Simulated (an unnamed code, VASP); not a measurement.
# One calculation of BaCdPtC6N6, two programs

```
CELL_PARAMETERS angstrom
0.00000 5.18450 5.18450
5.18450 0.00000 5.18450
5.18450 5.18450 0.00000
ATOMIC_POSITIONS crystal
Ba 0.75000 0.75000 0.75000
Cd 0.50000 0.50000 0.50000
Pt 0.00000 0.00000 0.00000
C 0.81512 0.18488 0.18488
C 0.18488 0.18488 0.81512
C 0.81512 0.18488 0.81512
C 0.18488 0.81512 0.81512
C 0.81512 0.81512 0.18488
C 0.18488 0.81512 0.18488
N 0.70229 0.29771 0.29771
N 0.29771 0.29771 0.70229
N 0.70229 0.29771 0.70229
N 0.29771 0.70229 0.70229
N 0.70229 0.70229 0.29771
N 0.29771 0.70229 0.29771
```

Alike in both runs: task single point; functional PBE; k mesh 4 × 4 × 4; occupations gaussian, width 0.1 eV; no spin polarisation.

|  | VASP | unnamed code |
| --- | --- | --- |
| version | VASP 6.6.1 | unnamed code |
| potentials or method | VASP PAW PBE potentials, release 64 (Ba_sv, Cd_sv_GW, Pt_sv_GW, C, N) | scalar-relativistic, plane waves, PAW |
| plane-wave cutoff (eV) | 700 | 420 |
| valence electrons in the cell | 102 | 102 |

|  | VASP | unnamed code | unnamed code less VASP |
| --- | --- | --- | --- |
| gap on the k mesh at the Fermi level (eV) | none | none | - |
| pressure (GPa) | 14.6 | 14.3 | -0.26 |
| rms of the force components (eV/Å) | 0.753 | 0.924 | +0.1709 |

Atom by atom the forces differ by 0.171 eV/Å (rms over components). A gap of «none» marks a metal or a gap that the smearing closes. With one functional, cell and mesh, what is left measures potentials, basis and numerics.

Neither program's run includes spin-orbit coupling. Noted on VASP's run: the standard files for N, O and F lose accuracy on very short bonds.

How long it took:

|  | VASP | unnamed code |
| --- | --- | --- |
| wall time | not given | 4.8 s |
| run on | 1 core | 1 thread |
| processor | Intel Xeon 6975P-C (Granite Rapids) | AMD EPYC 9R45 (Zen 5) |
| launch command | `mpirun -np 1 vasp_std > vasp.out` | `dft run input.yaml --threads 1 --pin off --max-ram 2560MiB --backend cpu --events-out ev --progress --plain --runs-dir out` |

Each time is that of a single run on a shared host, so it is rough. A run may also have computed things that aren't shown. The unnamed code was a development build.
